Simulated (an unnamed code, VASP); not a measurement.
Two plane-wave programs on C18O

File INCAR:

```
SYSTEM = C18O
PREC = Accurate
ENCUT = 520
EDIFF = 1E-6
ISMEAR = -1
SIGMA = 0.05
LREAL = Auto
LASPH = .True.
NELM = 150
ALGO = Normal
ISIF = 2
LWAVE = .False.
LCHARG = .False.
ISPIN = 2
MAGMOM = 0 0 0 0 0 0 0 0 0 0 0 0 0 0 0 0 0 0 1
LORBIT = 11
GGA = PS
IBRION = 2
NSW = 45
EDIFFG = -0.08
```

File KPOINTS:

```
Automatic mesh
0
Gamma
  2 2 1
  0 0 0
```

POSCAR

```
C18O
1.0
    7.3980000000      0.0000000000      0.0000000000
   -3.6990000000      6.4068560000      0.0000000000
    0.0000000000      0.0000000000     11.0000000000
C O
18 1
Direct
    0.0000000000      0.0000000000      0.0909091000
    0.2222222000      0.1111111000      0.0909091000
    0.0000000000      0.3333333000      0.0909091000
    0.2222222000      0.4444444000      0.0909091000
    0.0000000000      0.6666667000      0.0909091000
    0.2222222000      0.7777778000      0.0909091000
    0.3333333000      0.0000000000      0.0909091000
    0.5555556000      0.1111111000      0.0909091000
    0.3333333000      0.3333333000      0.0909091000
    0.5555556000      0.4444444000      0.0909091000
    0.3333333000      0.6666667000      0.0909091000
    0.5555556000      0.7777778000      0.0909091000
    0.6666667000      0.0000000000      0.0909091000
    0.8888889000      0.1111111000      0.0909091000
    0.6666667000      0.3333333000      0.0909091000
    0.8888889000      0.4444444000      0.0909091000
    0.6666667000      0.6666667000      0.0909091000
    0.8888889000      0.7777778000      0.0909091000
    0.6080733000      0.9222093000      0.2127273000
```

Input for the unnamed code:

```yaml
crystal:
  lattice:
    - [7.398, 0.0, 0.0]
    - [-3.699, 6.406856, 0.0]
    - [0.0, 0.0, 11.0]
  atoms:
    - { symbol: C, position: [0.0, 0.0, 0.0909091] }
    - { symbol: C, position: [0.2222222, 0.1111111, 0.0909091] }
    - { symbol: C, position: [0.0, 0.3333333, 0.0909091] }
    - { symbol: C, position: [0.2222222, 0.4444444, 0.0909091] }
    - { symbol: C, position: [0.0, 0.6666667, 0.0909091] }
    - { symbol: C, position: [0.2222222, 0.7777778, 0.0909091] }
    - { symbol: C, position: [0.3333333, 0.0, 0.0909091] }
    - { symbol: C, position: [0.5555556, 0.1111111, 0.0909091] }
    - { symbol: C, position: [0.3333333, 0.3333333, 0.0909091] }
    - { symbol: C, position: [0.5555556, 0.4444444, 0.0909091] }
    - { symbol: C, position: [0.3333333, 0.6666667, 0.0909091] }
    - { symbol: C, position: [0.5555556, 0.7777778, 0.0909091] }
    - { symbol: C, position: [0.6666667, 0.0, 0.0909091] }
    - { symbol: C, position: [0.8888889, 0.1111111, 0.0909091] }
    - { symbol: C, position: [0.6666667, 0.3333333, 0.0909091] }
    - { symbol: C, position: [0.8888889, 0.4444444, 0.0909091] }
    - { symbol: C, position: [0.6666667, 0.6666667, 0.0909091] }
    - { symbol: C, position: [0.8888889, 0.7777778, 0.0909091] }
    - { symbol: O, position: [0.6080733, 0.9222093, 0.2127273], spin: 1.0 }
magnetization:
  spin_polarized: true
basis:
  ecutwfc: 420.0
kpoints:
  mp_grid: { grid: [2, 2, 1] }
hamiltonian:
  xc: pbesol
scf:
  occupations: { method: fermi_dirac, width: 0.05 }
  lower_state_search: "off"
relax:
  f_tol: 0.08
  max_steps: 25
  adjacent_minimum: "off"
output:
  write_density: true
  write_potential: true
  elf: true
  volumetric_format: npy
```

Alike in both runs: task relaxation of the atoms; functional PBEsol; k mesh 2 × 2 × 1; occupations fermi-dirac, width 0.05 eV; collinear spin.

```csv
,VASP,unnamed code
version,VASP 6.6.1,unnamed code
potentials or method,"VASP PAW PBE potentials, release 64 (C, O)","scalar-relativistic, plane waves, PAW"
plane-wave cutoff (eV),520,420
valence electrons in the cell,78,78
```

```tsv
	VASP	unnamed code	unnamed code less VASP
net moment per atom (μB)	0.00	0.00	0.000
```

VASP's potentials were made for PBE, not for PBEsol. The unnamed code's warnings: seeded moment not kept, xc potential rough in thin density.

The k mesh is coarse, so the values compare programs but aren't converged.

Time and hardware:

- unnamed code: 164 s of wall time on 1 thread of an Arm Neoverse V1, started by `dft run input.yaml --threads 1 --pin off --max-ram 3072MiB --backend cpu --events-out ev --progress --plain --runs-dir out`.

Each time is that of a single run on a shared host, so it is rough. The unnamed code's time covers its whole relaxation, of 6 steps. The unnamed code was a development build. These times show the scale of the cost.
